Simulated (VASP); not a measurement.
Set up this calculation in VASP 6.6.1, as the native input.

- Task: single point
- Functional: PBE
- Potentials or basis: VASP PAW PBE potentials, release 64 (Zr_sv, Ta_pv, Ge_d)
- Cutoff: 520 eV
- k mesh: 4 × 4 × 4
- Occupations: gaussian, width 0.1 eV
- Spin: no spin polarisation
- Dipole correction: no
- Further INCAR settings: ALGO = Normal; EDIFF = 1e-06; NBANDS = 40

The structure of Zr2TaGe2 lies in POSCAR:

```
Zr2TaGe2
1.0
    4.6383865500      0.0000000000      0.0000000000
    0.0000000000      4.6383865500      0.0000000000
    0.0000000000      0.0000000000      4.4662661600
Zr Ta Ge
2 1 2
Direct
    0.0000000000      0.5000000000      0.0000000000
    0.5000000000      0.0000000000      0.0000000000
    0.5000000000      0.5000000000      0.5000000000
    0.5000000000      0.5000000000      0.0000000000
    0.0000000000      0.0000000000      0.0000000000
```

The cell was generated, and may not be a known phase.

These files were run (other wordings do the same):

INCAR

```
PREC = Accurate ; ENCUT = 520
EDIFF = 1E-6 ; ISMEAR = 0
SIGMA = 0.1 ; LREAL = F
LASPH = T ; NELM = 60
ALGO = Normal ; ISIF = 2
LWAVE = F ; LCHARG = F
GGA = PE ; NBANDS = 40
```

KPOINTS

```
Automatic mesh
0
Gamma
  4 4 4
```

Potentials or basis: VASP PAW PBE potentials, release 64 (Zr_sv, Ta_pv, Ge_d).

Launch:

```bash
$ cat potpaw_PBE.64/Zr_sv/POTCAR potpaw_PBE.64/Ta_pv/POTCAR potpaw_PBE.64/Ge_d/POTCAR > POTCAR
$ mpirun -np 1 vasp_std > vasp.out
```

It gave:

| Quantity | Value |
| --- | --- |
| Pressure | 60.0 GPa |
| Band gap on the k mesh | zero (an odd number of electrons rules out a gap without spin polarisation) |

Caveat: the stress differs along the axes, from 33 to 74 GPa; spin-orbit coupling is left out, which moves the levels of the heavy elements.

It took 35 s on 1 thread of Intel(R) Xeon(R) 6975P-C (Granite Rapids), with other jobs on the host, peak memory 0.23 GiB.
